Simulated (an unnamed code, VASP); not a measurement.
**C: VASP beside the unnamed code**

```xyz
1
Lattice="-1.2309 1.2309 1.8727 1.2309 -1.2309 1.8727 1.2309 1.2309 -1.8727" Properties=species:S:1:pos:R:3 pbc="T T T"
C     0.0000    0.0000    0.0000
```

Alike in both runs: task relaxation of cell and atoms; functional PBEsol; k mesh 10 × 10 × 10; occupations gaussian, width 0.1 eV; no spin polarisation.

|  | VASP | unnamed code |
| --- | --- | --- |
| version | VASP 6.6.1 | unnamed code |
| potentials or method | VASP PAW PBE potentials, release 64 (C), cutoff 600 eV | scalar-relativistic, plane waves, PAW |
| valence electrons in the cell | 4 | 4 |

The unnamed code gave:

```
gap on the k mesh at the Fermi level, each at its own relaxed structure (eV) : none
relaxed volume (Å³/atom)                                                     : 8.13
relaxed cell length with the largest relative difference (Å)                 : 3.342
```

**Question.** Which values does VASP return?

**Answer.** gap on the k mesh at the Fermi level, each at its own relaxed structure (eV): none; relaxed volume (Å³/atom): 7.26; relaxed cell length with the largest relative difference (Å): 3.029.

VASP's potentials were made for PBE, not for PBEsol. A gap of «none» marks a metal or a gap that the smearing closes. One of these differences is far larger than is usual between the two programs; its cause wasn't traced.

The k mesh is coarse, so the values compare programs but aren't converged. Noted on VASP's run: the volume moved by over 15 %.
